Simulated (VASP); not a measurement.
Wanted: the native input for a VASP 6.6.1 run.

| Property | Result |
| --- | --- |
| Task | single point |
| Functional | r2SCAN |
| Potentials or basis | VASP PAW PBE potentials, release 64 (W_sv, S) |
| Cutoff | 520 eV |
| k mesh | 12 × 12 × 1 |
| Occupations | gaussian, width 0.02 eV |
| Spin | no spin polarisation |
| Dipole correction | no |
| Further INCAR settings | ALGO = Normal; EDIFF = 1e-06; NBANDS = 49 |

The system is WS2, a slab with vacuum.

```
W S
1.0
     3.18145    0.00000    0.00000
    -1.59073    2.75522    0.00000
     0.00000    0.00000   28.69620
W S
3 6
Cartesian
  1.5907 0.9184 18.9313
  0.0000 1.8368 25.4674
  0.0000 1.8368 12.3962
  1.5907 0.9184 27.0263
  1.5907 0.9184 13.9558
  0.0000 1.8368 20.4909
  1.5907 0.9184 23.9078
  1.5907 0.9184 10.8372
  0.0000 1.8368 17.3718
```

These files were run (other wordings do the same):

POSCAR

```
WS2
1.0
    3.1814541715      0.0000000000      0.0000000000
   -1.5907270858      2.7552201335      0.0000000000
    0.0000000000      0.0000000000     28.6961977003
W S
3 6
Direct
    0.6666666667      0.3333333333      0.6597159258
    0.3333333333      0.6666666667      0.8874820222
    0.3333333333      0.6666666667      0.4319799844
    0.6666666667      0.3333333333      0.9418083297
    0.6666666667      0.3333333333      0.4863292567
    0.3333333333      0.6666666667      0.7140622939
    0.6666666667      0.3333333333      0.8331337803
    0.6666666667      0.3333333333      0.3776529989
    0.3333333333      0.6666666667      0.6053693980
```

INCAR.step1

```
SYSTEM = WS2
ALGO = Normal ; EDIFF = 1E-4
ENCUT = 520 ; GGA = PE
ISMEAR = 0 ; LASPH = .TRUE.
LCHARG = .FALSE. ; LREAL = .FALSE.
LWAVE = .TRUE. ; NBANDS = 49
NELM = 60 ; PREC = Accurate
SIGMA = 0.02
```

INCAR.step2

```
SYSTEM = WS2
ALGO = Normal ; EDIFF = 1E-6
ENCUT = 520 ; ISIF = 2
ISMEAR = 0 ; ISTART = 1
LASPH = .TRUE. ; LCHARG = .FALSE.
LMIXTAU = .TRUE. ; LREAL = .FALSE.
LWAVE = .FALSE. ; METAGGA = R2SCAN
NBANDS = 49 ; NELM = 60
PREC = Accurate ; SIGMA = 0.02
```

KPOINTS

```
k-points
0
G
  12 12 1
  0 0 0
```

Potentials or basis: VASP PAW PBE potentials, release 64 (W_sv, S).

The run is started by

```console
$ cat potpaw_PBE.64/W_sv/POTCAR potpaw_PBE.64/S/POTCAR > POTCAR
$ cp INCAR.step1 INCAR
$ mpirun -np 1 vasp_std > vasp.out
$ cp INCAR.step2 INCAR
$ mpirun -np 1 vasp_std > vasp.out
```

Results of the run:

```yaml
Largest_force: 0.022 eV/Å
Band_gap_on_the_k_mesh: 1.50 eV (least direct gap 1.89 eV)
```

Caveat: there is no dipole correction, which matters where the two faces differ; the PAW data sets were made with another functional, which shifts forces and pressure a little; spin-orbit coupling is left out, which moves the levels of the heavy elements.

Wall time 10 min on 1 thread of Intel(R) Xeon(R) 6975P-C (Granite Rapids), with other jobs on the host, peak memory 0.46 GiB.
